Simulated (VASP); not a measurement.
Write the native input for VASP 6.6.1 that does the following.

```
Task                   : single point
Functional             : PBE
Dispersion             : D3(BJ)
Potentials or basis    : VASP PAW PBE potentials, release 64 (Ga_d, Sb)
Cutoff                 : 400 eV
k mesh                 : 6 × 6 × 1
Occupations            : gaussian, width 0.05 eV
Spin                   : no spin polarisation
Dipole correction      : yes
Further INCAR settings : ALGO = Normal; EDIFF = 1e-06; NBANDS = 26; NELMDL = -8
```

The structure of GaSb lies in POSCAR:

```
GaSb
1.0
    4.3491655207      0.0000000000      0.0000000000
   -2.1745827604      3.7664878262      0.0000000000
    0.0000000000      0.0000000000     18.9102906451
Ga Sb
2 2
Direct
    0.3333333333      0.6666666667      0.2752546442
    0.4444444444      1.2222222222      0.5452211623
    0.6666666667      0.3333333333      0.2379656709
    0.7777777778      0.8888888889      0.5079321890
```

This cell differs from its parent crystal: layers slid over each other.

One way to write it, as run:

INCAR

```
SYSTEM = GaSb
  PREC = Accurate
  ENCUT = 400
  EDIFF = 1E-6
  ISMEAR = 0
  SIGMA = 0.05
  LREAL = .False.
  LASPH = .True.
  NELM = 120
  ALGO = Normal
  ISIF = 2
  LWAVE = .False.
  LCHARG = .False.
  LDIPOL = .True.
  IDIPOL = 3
  DIPOL = 0.5 0.5 0.392
  GGA = PE
  IVDW = 12
  NBANDS = 26
  GGA_COMPAT = .False.
  NELMDL = -8
```

KPOINTS

```
Automatic mesh
0
Gamma
  6 6 1
  0 0 0
```

Potentials or basis: VASP PAW PBE potentials, release 64 (Ga_d, Sb).

The run is started by

```bash
$ cat potpaw_PBE.64/Ga_d/POTCAR potpaw_PBE.64/Sb/POTCAR > POTCAR
$ mpirun -np 1 vasp_std > vasp.out
```

Results of the run:

```yaml
Largest_force: 0.120 eV/Å
Band_gap_on_the_k_mesh: 0.43 eV
Dispersion_energy_per_atom: -0.175 eV
```

Caveat: the cell differs from its parent crystal (layers slid over each other); semilocal functionals underestimate gaps, and a narrow one can read as zero; spin-orbit coupling is left out, which moves the levels of the heavy elements.

It took 110 s on 1 thread of Intel(R) Xeon(R) Processor (Emerald Rapids) (shared host), peak memory 0.32 GiB.
